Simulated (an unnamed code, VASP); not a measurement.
# Cu in VASP and in the unnamed code

```
CELL_PARAMETERS angstrom
-1.44279 1.44279 1.37608
1.44279 -1.44279 1.37608
1.44279 1.44279 -1.37608
ATOMIC_POSITIONS crystal
Cu 0.00000 0.00000 0.00000
```

Alike in both runs: task single point; functional r2SCAN; k mesh 20 × 20 × 20; occupations fermi-dirac, width 0.02 eV; no spin polarisation.

```csv
,VASP,unnamed code
version,VASP 6.6.1,unnamed code
potentials or method,"VASP PAW PBE potentials, release 64 (Cu)","scalar-relativistic, plane waves, PAW"
plane-wave cutoff (eV),520,500
valence electrons in the cell,11,19
```

The unnamed code gave:

```
gap on the k mesh at the Fermi level (eV)                     : none
pressure (GPa)                                                : 0.3
traceless stress, the component that is largest in VASP (GPa) : -0.26
```

Problem. Which values does VASP return?

Solution. gap on the k mesh at the Fermi level (eV): none; pressure (GPa): 1.0; traceless stress, the component that is largest in VASP (GPa): -0.30.

VASP's potentials were made for PBE, not for r2SCAN. A gap of «none» marks a metal or a gap that the smearing closes. VASP's potentials hold 11 valence electrons a cell and the unnamed code's 19, so a difference there can come from the potentials and not from the codes.

How long it took:

- unnamed code: 4.2 s of wall time on 1 thread of an AMD EPYC 9R45 (Zen 5), started by `dft run input.yaml --threads 1 --pin off --max-ram 2560MiB --backend cpu --events-out ev --progress --plain --runs-dir out`.

Each run was timed once on a shared host, so it is rough. A time includes anything else that the run computed. The unnamed code was a development build. These times show the scale of the cost.
